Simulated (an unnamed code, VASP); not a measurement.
Two plane-wave programs on Si

```
Si
1.0
     0.00000    1.91083    2.06370
     1.91083    0.00000    2.06370
     1.91083    1.91083    0.00000
Si
1
Direct
  0.00000 0.00000 0.00000
```

Change from the starting cell: strain +0.000 along x and y, +0.080 along z, atoms carried along.

Alike in both runs: task single point; functional PBEsol; k mesh 22 × 22 × 22; occupations gaussian, width 0.15 eV; no spin polarisation.

|  | VASP | unnamed code |
| --- | --- | --- |
| version | VASP 6.6.1 | unnamed code |
| potentials or method | VASP PAW PBE potentials, release 64 (Si) | scalar-relativistic, plane waves, PAW |
| plane-wave cutoff (eV) | 520 | 420 |
| valence electrons in the cell | 4 | 4 |

VASP gave:

```
gap on the k mesh at the Fermi level (eV)                     : none
pressure (GPa)                                                : -5.3
traceless stress, the component that is largest in VASP (GPa) : 1.49
```

**Question.** Estimate the unnamed code's values.

**Answer.** gap on the k mesh at the Fermi level (eV): none; pressure (GPa): -5.4; traceless stress, the component that is largest in VASP (GPa): 1.50.

VASP's potentials were made for PBE, not for PBEsol. A gap of «none» marks a metal or a gap that the smearing closes. The functional is the same, so the differences come from potentials, cutoffs and numerics.
